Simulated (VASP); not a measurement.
# Ru: single point with PBEsol

Ru:

```xyz
6
Lattice="1.8844 -1.8844 0.0000 1.8844 0.0000 -1.8844 10.0503 6.2814 6.2814" Properties=species:S:1:pos:R:3 pbc="T T T"
Ru    3.1406   -0.6283   -0.6283
Ru    6.9094    6.9094    6.9094
Ru    3.1406    1.2562    1.2562
Ru    6.9094    3.1406    3.1406
Ru    3.1406    3.1406    3.1406
Ru    6.9094    5.0250    5.0250
```

- Program: VASP 6.6.1
- Task: single point
- Functional: PBEsol
- Potentials or basis: VASP PAW PBE potentials, release 64 (Ru_pv)
- Cutoff: 500 eV
- k mesh: 19 × 19 × 4
- Occupations: gaussian, width 0.15 eV
- Spin: no spin polarisation

The pressure is -0.5 GPa. The largest force is 0.460 eV/Å and the band gap on the k mesh is zero (bands 42 and 43 overlap by 2.99 eV).

Forces in eV/Å, atoms in the order of the input:
```
Ru  -0.266 -0.266 -0.266
Ru   0.266  0.266  0.266
Ru  -0.215 -0.215 -0.215
Ru  -0.086 -0.086 -0.086
Ru   0.086  0.086  0.086
Ru   0.215  0.215  0.215
```

Stress tensor (GPa, compression positive):
```
-0.53 -2.19 -2.19
-2.19 -0.53 -2.19
-2.19 -2.19 -0.53
```

Levels at points of the mesh, in eV from the Fermi level:
```csv
k point,band 38,band 39,band 40,band 41,band 42,band 43,band 44,band 45,band 46,band 47
"(0.00, 0.00, 0.00)",-2.17,-2.17,-1.71,-1.70,-0.70,-0.70,-0.18,-0.18,-0.17,-0.17
"(0.00, 0.00, 0.50)",-2.37,-2.24,-2.24,-0.73,-0.73,-0.20,-0.20,0.00,0.04,0.21
```

It took 7.4 min on 4 MPI ranks on Intel(R) Xeon(R) Platinum 8259CL CPU @ 2.50GHz (Skylake/Cascade Lake), with other jobs on the host, peak memory 0.95 GiB a rank.

Caveat: the PAW data sets were made with another functional, which shifts forces and pressure a little.
